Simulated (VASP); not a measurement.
# Cd (P6_3/mmc) in VASP: further runs

Runs on Cd. Level: revPBE. Tasks: single point.

Program: VASP 6.6.1. These are calculated values, not measurements. Logs are shortened: lines on timing, memory, paths and dates and some standing lists are left out, and cuts for length are marked.

**1. The cell of the first run**

Symmetry: P6_3/mmc, No. 194, hexagonal system. Conventional cell: a = 3.120 Å, b = 3.120 Å, c = 6.178 Å, α = 90.00°, β = 90.00°, γ = 120.00°. Cd (site symmetry -6m2) has 12 Cd at 3.12 to 3.58 Å within 4.1 Å.

**2. Single point, revPBE (26.05 Å³/atom)**

Contents of INCAR:

```
ALGO = Normal ; EDIFF = 1E-6
ENCUT = 520 ; GGA = RE
ISIF = 2 ; ISMEAR = -1
LASPH = True ; LCHARG = True
LELF = True ; LREAL = False
LVHAR = True ; LWAVE = False
NBANDS = 19 ; NELM = 80
PREC = Accurate ; SIGMA = 0.1
```

Contents of KPOINTS:

```
k-points
0
Gamma
  19 19 9
```

Contents of POSCAR:

```
Cd
1.0
    3.1203357667      0.0000000000      0.0000000000
   -1.5601678833      2.7022900423      0.0000000000
    0.0000000000      0.0000000000      6.1782410169
Cd
2
Direct
    0.3333333333      0.6666666667      0.2500000000
    0.6666666667      0.3333333333      0.7500000000
```

Potentials or basis: VASP PAW PBE potentials, release 64 (Cd).

Launch:

```bash
$ cat potpaw_PBE.64/Cd/POTCAR > POTCAR
$ mpirun -np 1 vasp_std > vasp.out
```

OUTCAR:

```text
EDIFF = 1E-6
   ENCUT = 520
   GGA = RE
   ISIF = 2
   ISMEAR = -1
   LASPH = True
   LREAL = False
   NELM = 80
   PREC = Accurate

 ion  position               nearest neighbor table
   1  0.333  0.667  0.250-   2 3.58   2 3.58   2 3.58   2 3.58   2 3.58   2 3.58
   2  0.667  0.333  0.750-   1 3.58   1 3.58   1 3.58   1 3.58   1 3.58   1 3.58

  LATTYP: Found a hexagonal cell.
 ALAT       =     3.1203357667
 C/A-ratio  =     1.9799923722

  Lattice vectors:

 A1 = (   3.1203357667,   0.0000000000,   0.0000000000)
 A2 = (  -1.5601678833,   2.7022900423,   0.0000000000)
 A3 = (   0.0000000000,   0.0000000000,   6.1782410169)

Analysis of symmetry for initial positions (statically):
=====================================================================
 Subroutine PRICEL returns:
 Original cell was already a primitive cell.

 Routine SETGRP: Setting up the symmetry group for a
 hexagonal supercell.

 Subroutine GETGRP returns: Found 24 space group operations
 (whereof 12 operations were pure point group operations)
 out of a pool of 24 trial point group operations.

The static configuration has the point symmetry D_3d.
 The point group associated with its full space group is D_6h.

Analysis of symmetry for dynamics (positions and initial velocities):
=====================================================================
 Subroutine PRICEL returns:
 Original cell was already a primitive cell.

 Routine SETGRP: Setting up the symmetry group for a
 hexagonal supercell.

 Subroutine GETGRP returns: Found 24 space group operations
 (whereof 12 operations were pure point group operations)
 out of a pool of 24 trial point group operations.

The dynamic configuration has the point symmetry D_3d.
 The point group associated with its full space group is D_6h.

 Subroutine INISYM returns: Found 24 space group operations
 (whereof 12 operations are pure point group operations),
 and found     1 'primitive' translations

----------------------------------------------------------------------------------------

                                     Primitive cell

  volume of cell :      52.0953

  direct lattice vectors                    reciprocal lattice vectors
     3.120335767  0.000000000  0.000000000     0.320478331  0.185028251  0.000000000
    -1.560167883  2.702290042  0.000000000     0.000000000  0.370056502  0.000000000
     0.000000000  0.000000000  6.178241017     0.000000000  0.000000000  0.161858367

  length of vectors
     3.120335767  3.120335767  6.178241017     0.370056502  0.370056502  0.161858367

  position of ions in fractional coordinates (direct lattice)
     0.333333333  0.666666667  0.250000000
     0.666666667  0.333333333  0.750000000

  ion indices of the primitive-cell ions
   primitive index   ion index
                 1           1
                 2           2

----------------------------------------------------------------------------------------

 KPOINTS: k-points

Automatic generation of k-mesh.
 Grid dimensions read from file:
 generate k-points for:   19   19    9

 Generating k-lattice:

  Cartesian coordinates                     Fractional coordinates (reciprocal lattice)
     0.016867281  0.009738329  0.000000000     0.052631579 -0.000000000  0.000000000
     0.000000000  0.019476658  0.000000000     0.000000000  0.052631579  0.000000000
     0.000000000  0.000000000  0.017984263     0.000000000  0.000000000  0.111111111

  Length of vectors
     0.019476658  0.019476658  0.017984263

  Shift w.r.t. Gamma in fractional coordinates (k-lattice)
     0.000000000  0.000000000  0.000000000

 Subroutine IBZKPT returns following result:
 ===========================================

 Found    200 irreducible k-points:

 Following reciprocal coordinates:
            Coordinates               Weight
  0.000000  0.000000  0.000000      1.000000
  0.052632  0.000000  0.000000      6.000000
  0.105263  0.000000  0.000000      6.000000
  0.157895 -0.000000  0.000000      6.000000
  0.210526  0.000000  0.000000      6.000000
  0.263158  0.000000  0.000000      6.000000
[... 16 lines left out ...]
  0.263158  0.105263  0.000000     12.000000
  0.315789  0.105263  0.000000     12.000000
 [... further k-points ...]
   k-points           NKPTS =    200   k-points in BZ     NKDIM =    200   number of bands    NBANDS=     19
   number of dos      NEDOS =    301   number of ions     NIONS =      2
   total plane-waves  NPLWV =  27648
   dimension x,y,z NGX =    24 NGY =   24 NGZ =   48
   dimension x,y,z NGXF=    48 NGYF=   48 NGZF=   96
   ions per type =               2
   NGX,Y,Z   is equivalent  to a cutoff of  12.79, 12.79, 12.92 a.u.
   NGXF,Y,Z  is equivalent  to a cutoff of  25.57, 25.57, 25.83 a.u.
 SYSTEM =  unknown system
   PREC   = accura    normal or accurate (medium, high low for compatibility)
   ISTART =      0    job   : 0-new  1-cont  2-samecut
   ICHARG =      2    charge: 1-file 2-atom 10-const
   ISPIN  =      1    spin polarized calculation?
   LNONCOLLINEAR =      F non collinear calculations
   LSORBIT =      F    spin-orbit coupling
   LASPH  =      T    aspherical Exc in radial PAW
   ENCUT  =  520.0 eV  38.22 Ry    6.18 a.u.   5.80  5.80 11.49*2*pi/ulx,y,z
   NELM   =     80;   NELMIN=  2; NELMDL= -5     # of ELM steps
   EDIFF  = 0.1E-05   stopping-criterion for ELM
   LREAL  =      F    real-space projection
   EDIFFG = 0.1E-04   stopping-criterion for IOM
   NSW    =      0    number of steps for IOM
   IBRION =     -1    ionic relax: 0-MD 1-quasi-New 2-CG
   NFREE  =      0    steps in history (QN), initial steepest desc. (CG)
   ISIF   =      2    stress and relaxation
   ISYM   =      2    0-nonsym 1-usesym 2-fastsym
   POTIM  = 0.5000    time-step for ionic-motion
   TEBEG  =    0.0;   TEEND  =   0.0 temperature during run
   PSTRESS=    0.0 pullay stress
   NELECT =      24.0000    total number of electrons
   NUPDOWN=      -1.0000    fix difference up-down
   EMIN   =  10.00;   EMAX   =-10.00  energy-range for DOS
   EFERMI =   0.00;   METHOD = LEGACY
   ISMEAR =    -1;   SIGMA  =   0.10  broadening in eV -4-tet -1-fermi 0-gaus
   EFERMI_NEDOS =   21; number of points for ismear=-14 and -15
   IALGO  =     38    algorithm
   IMIX   =      4    mixing-type and parameters
     AMIX     =   0.40;   BMIX     =  1.00
     AMIX_MAG =   1.60;   BMIX_MAG =  1.00
  volume/ion in A,a.u.               =      26.05       175.78
  Fermi-wavevector in a.u.,A,eV,Ry     =   1.264385  2.389340 21.751204  1.598668
  Thomas-Fermi vector in A             =   2.397693
   LORBIT       =      0    0 simple, 1 ext, 2 COOP (PROOUT), +10 PAW based schemes
   GGA     = RE    functional components
   LHFCALC =     F    Hartree Fock is set to
   AEXX    =    0.0000 exact exchange contribution
   IVDW    =     0    specifies the selected vdW correction
   LEPSILON=     F    determine dielectric tensor
   LRPA    =     F    only Hartree local field effects (RPA)
 non-spin polarized calculation
  energy-cutoff  :      520.00
  volume of cell :       52.10
 maximum number of plane-waves:      1421
 NGX is ok and might be reduce to    24

 number of electron      24.0000001 magnetization

 Free energy of the ion-electron system (eV)
  ---------------------------------------------------
  ext. energy  EPLUGINS =         0.00000000
  ---------------------------------------------------
  free energy    TOTEN  =        -0.82756974 eV

  energy without entropy =       -0.80297112  energy(sigma->0) =       -0.81527043

 E-fermi :   1.8428     XC(G=0):  -9.9585

 val. band max:        1.8217350868   @ k =   0.4737   0.0526   0.4444
 cond. band min:       1.8515165947   @ k =   0.2632   0.0526   0.0000
 fundamental gap:      0.0297815079
 Fermi energy:         1.8428275925

 k-point     1 :       0.0000    0.0000    0.0000
  band No.  band energies     occupation
      1      -7.4469      2.00000
      2      -7.3370      2.00000
      3      -7.0518      2.00000
      4      -7.0518      2.00000
      5      -7.0271      2.00000
      6      -7.0271      2.00000
[... 11 lines left out ...]
     18      15.8652      0.00000
     19      16.8092      0.00000

 k-point     2 :       0.0526    0.0000    0.0000
  band No.  band energies     occupation
      1      -7.4257      2.00000
      2      -7.3196      2.00000
      3      -7.0592      2.00000
      4      -7.0342      2.00000
      5      -7.0326      2.00000
      6      -7.0083      2.00000
[... 11 lines left out ...]
     18      15.5816      0.00000
     19      16.9971      0.00000

 k-point     3 :       0.1053    0.0000    0.0000
  band No.  band energies     occupation
      1      -7.3718      2.00000
      2      -7.2763      2.00000
      3      -7.0771      2.00000
      4      -7.0486      2.00000
      5      -6.9763      2.00000
      6      -6.9534      2.00000
[... 11 lines left out ...]
     18      15.1803      0.00000
     19      16.1366      0.00000

 k-point     4 :       0.1579   -0.0000    0.0000
  band No.  band energies     occupation
      1      -7.3273      2.00000
      2      -7.2287      2.00000
      3      -7.0979      2.00000
      4      -7.0313      2.00000
      5      -6.8880      2.00000
      6      -6.8673      2.00000
[... 11 lines left out ...]
     18      14.7302      0.00000
     19      14.8318      0.00000

 k-point     5 :       0.2105    0.0000    0.0000
  band No.  band energies     occupation
      1      -7.3439      2.00000
      2      -7.2279      2.00000
      3      -7.0650      2.00000
      4      -6.9543      2.00000
      5      -6.8914      2.00000
      6      -6.7757      2.00000
[... 11 lines left out ...]
     18      13.8104      0.00000
     19      14.3993      0.00000

 k-point     6 :       0.2632    0.0000    0.0000
  band No.  band energies     occupation
      1      -7.3985      2.00000
      2      -7.2827      2.00000
      3      -7.0047      2.00000
      4      -6.9812      2.00000
      5      -6.8429      2.00000
      6      -6.8365      2.00000
[... 11 lines left out ...]
     18      13.0391      0.00000
     19      14.1283      0.00000

 k-point     7 :       0.3158   -0.0000    0.0000
  band No.  band energies     occupation
      1      -7.4619      2.00000
      2      -7.3471      2.00000
      3      -7.1095      2.00000
      4      -6.9055      2.00000
      5      -6.8984      2.00000
      6      -6.7760      2.00000
[... 11 lines left out ...]
     18      13.4179      0.00000
     19      13.9023      0.00000

 k-point     8 :       0.3684    0.0000    0.0000
  band No.  band energies     occupation
      1      -7.5196      2.00000
      2      -7.4049      2.00000
      3      -7.1952      2.00000
      4      -6.9630      2.00000
      5      -6.8294      2.00000
      6      -6.7989      2.00000
[... 256 lines left out ...]
 k-point    20 :       0.1053    0.1053    0.0000
  band No.  band energies     occupation
      1      -7.2624      2.00000
      2      -7.2033      2.00000
      3      -7.1078      2.00000
      4      -7.0910      2.00000
      5      -6.8275      2.00000
      6      -6.8120      2.00000
[... 11 lines left out ...]
     18      14.4457      0.00000
     19      15.0665      0.00000

 k-point    21 :       0.1579    0.1053    0.0000
  band No.  band energies     occupation
      1      -7.2590      2.00000
      2      -7.1519      2.00000
      3      -7.1386      2.00000
      4      -7.0359      2.00000
      5      -6.9023      2.00000
      6      -6.8389      2.00000
[... 11 lines left out ...]
     18      13.5506      0.00000
     19      13.9353      0.00000

 k-point    22 :       0.2105    0.1053    0.0000
  band No.  band energies     occupation
      1      -7.3162      2.00000
      2      -7.2062      2.00000
      3      -7.0412      2.00000
      4      -7.0092      2.00000
      5      -6.9298      2.00000
      6      -6.8887      2.00000
[... 11 lines left out ...]
     18      12.9264      0.00000
     19      13.1178      0.00000

 k-point    23 :       0.2632    0.1053    0.0000
  band No.  band energies     occupation
      1      -7.3793      2.00000
      2      -7.2661      2.00000
      3      -7.1057      2.00000
      4      -6.9397      2.00000
      5      -6.9345      2.00000
      6      -6.8115      2.00000
[... 11 lines left out ...]
     18      12.3784      0.00000
     19      13.2468      0.00000

 k-point    24 :       0.3158    0.1053    0.0000
  band No.  band energies     occupation
      1      -7.4352      2.00000
      2      -7.3192      2.00000
      3      -7.1838      2.00000
      4      -6.9726      2.00000
      5      -6.8528      2.00000
      6      -6.8138      2.00000
[... 11 lines left out ...]
     18      11.9380      0.00000
     19      13.2294      0.00000

 [... further k-points ...]

------------------------ aborting loop because EDIFF is reached ----------------------------------------

  FORCE on cell =-STRESS in cart. coord.  units (eV):
  Direction    XX          YY          ZZ          XY          YZ          ZX
  --------------------------------------------------------------------------------------
  -------------------------------------------------------------------------------------
  Total       -0.6587593     -0.6587593     -0.5448039     -0.0000000      0.0000000     -0.0000000
  in kB      -20.2599878    -20.2599878    -16.7553172     -0.0000000      0.0000000     -0.0000000
  external PRESSURE =     -19.0917643 kB  Pullay stress =       0.0000000 kB

 VOLUME and BASIS-vectors are now :
 -----------------------------------------------------------------------------
  energy-cutoff  :      520.00
  volume of cell :       52.10
      direct lattice vectors                 reciprocal lattice vectors
     3.120335767  0.000000000  0.000000000     0.320478331  0.185028251  0.000000000
    -1.560167883  2.702290042  0.000000000     0.000000000  0.370056502  0.000000000
     0.000000000  0.000000000  6.178241017     0.000000000  0.000000000  0.161858367

 POSITION                                       TOTAL-FORCE (eV/Angst)
 -----------------------------------------------------------------------------------
     -0.00000      1.80153      1.54456        -0.000000      0.000000      0.000000
      1.56017      0.90076      4.63368         0.000000     -0.000000     -0.000000
 -----------------------------------------------------------------------------------
    total drift:                               -0.000000      0.000000      0.000000

  FREE ENERGIE OF THE ION-ELECTRON SYSTEM (eV)
  ---------------------------------------------------
  free  energy   TOTEN  =        -0.8275697392 eV

  energy  without entropy=       -0.8029711199  energy(sigma->0) =       -0.81527043
```

Wall time 2.2 min (1 thread of Intel Xeon 8481C, shared host); peak memory 0.29 GiB.

What came out:

```
Free energy            : -0.8276 eV
Pressure               : -1.9 GPa
Band gap on the k mesh : zero (bands 12 and 13 overlap by 3.36 eV)
```

Caveat: the PAW data sets were made with another functional, which shifts forces and pressure a little.

**3. Single point, revPBE (27.01 Å³/atom)**

This run uses another cell than the first one, of 27.01 Å³/atom.

Contents of INCAR:

```
SYSTEM = Cd
PREC = Accurate
ENCUT = 520
EDIFF = 1E-6
ISMEAR = -1
SIGMA = 0.1
LREAL = .FALSE.
LASPH = .TRUE.
NELM = 100
ALGO = Normal
ISIF = 2
LWAVE = .FALSE.
LCHARG = .FALSE.
GGA = RE
NBANDS = 19
```

Contents of KPOINTS:

```
Automatic mesh
0
G
  19 19 9
  0 0 0
```

Contents of POSCAR:

```
Cd
1.0
    3.1583923925      0.0000000000      0.0000000000
   -1.5791961962      2.7352480471      0.0000000000
    0.0000000000      0.0000000000      6.2535928458
Cd
2
Direct
    0.3333333333      0.6666666667      0.2500000000
    0.6666666667      0.3333333333      0.7500000000
```

Potentials or basis: VASP PAW PBE potentials, release 64 (Cd).

Launch:

```bash
$ cat potpaw_PBE.64/Cd/POTCAR > POTCAR
$ mpirun -np 1 vasp_std > vasp.out
```

It took 2.2 min on 1 thread of Intel Xeon 8481C, shared host; peak memory 0.29 GiB.

It converged, with:

* Free energy: -0.8004 eV
* Pressure: -2.6 GPa
* Band gap on the k mesh: zero (bands 12 and 13 overlap by 3.14 eV)

Stress tensor (GPa, compression positive):
```
-2.78  0.00  0.00
 0.00 -2.78  0.00
 0.00  0.00 -2.14
```

Levels at points of the mesh, in eV from the Fermi level:
```
           k point  band 9  band 10  band 11  band 12  band 13  band 14  band 15  band 16
(0.00, 0.00, 0.00)   -8.33    -8.33    -7.38    -3.47    -2.18     8.23    11.82    13.36
```

Caveat: the PAW data sets were made with another functional, which shifts forces and pressure a little.

The gap in the log of VASP goes by the Fermi energy; the results here count the filled bands.